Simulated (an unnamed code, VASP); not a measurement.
One calculation of Ge, two programs

Contents of INCAR:

```
SYSTEM = Ge
PREC = Accurate
ENCUT = 520
EDIFF = 1E-7
ISMEAR = -1
SIGMA = 0.1
LREAL = .FALSE.
LASPH = .TRUE.
NELM = 100
ALGO = Normal
ISIF = 2
LWAVE = .FALSE.
LCHARG = .FALSE.
GGA = PE
NBANDS = 21
```

File KPOINTS:

```
regular mesh
0
G
  19 19 11
  0 0 0
```

POSCAR

```
Ge
1.0
    3.0248332352      0.0000000000      0.0000000000
   -1.5124166176      2.6195824239      0.0000000000
    0.0000000000      0.0000000000      4.6892095984
Ge
2
Direct
    0.3333333333      0.6666666667      0.2500000000
    0.6666666667      0.3333333333      0.7500000000
```

Input for the unnamed code:

```yaml
crystal:
  lattice:
    - [3.0248332352, 0.0, 0.0]
    - [-1.5124166176, 2.6195824239, 0.0]
    - [0.0, 0.0, 4.6892095984]
  atoms:
    - { symbol: Ge, position: [0.3333333333, 0.6666666667, 0.25] }
    - { symbol: Ge, position: [0.6666666667, 0.3333333333, 0.75] }
hamiltonian:
  xc: pbe
  pseudopotentials:
    kind: paw
    paw:
      Ge: "pseudopotentials/Ge.paw"
basis:
  ecutwfc: 420
  fft_grid_basis: typed
kpoints:
  mp_grid: { grid: [19, 19, 11], shift: [0, 0, 0] }
magnetization:
  spin_polarized: false
scf:
  occupations: { method: fermi_dirac, width: 0.1 }
output:
  stress: true
```

Alike in both runs: task single point; functional PBE; k mesh 19 × 19 × 11; occupations fermi-dirac, width 0.1 eV; no spin polarisation.

|  | VASP | unnamed code |
| --- | --- | --- |
| version | VASP 6.6.1 | unnamed code |
| potentials or method | VASP PAW PBE potentials, release 64 (Ge_d) | plane waves (420 eV) with PAW, scalar-relativistic |
| plane-wave cutoff (eV) | 520 | 420 |
| valence electrons in the cell | 28 | 28 |

The unnamed code gave:

```
pressure (GPa)                                                : 3.0
traceless stress, the component that is largest in VASP (GPa) : 1.91
```

**Question.** Estimate VASP's values.

**Answer.** Pressure (GPa): 3.0; traceless stress, the component that is largest in VASP (GPa): 1.92.
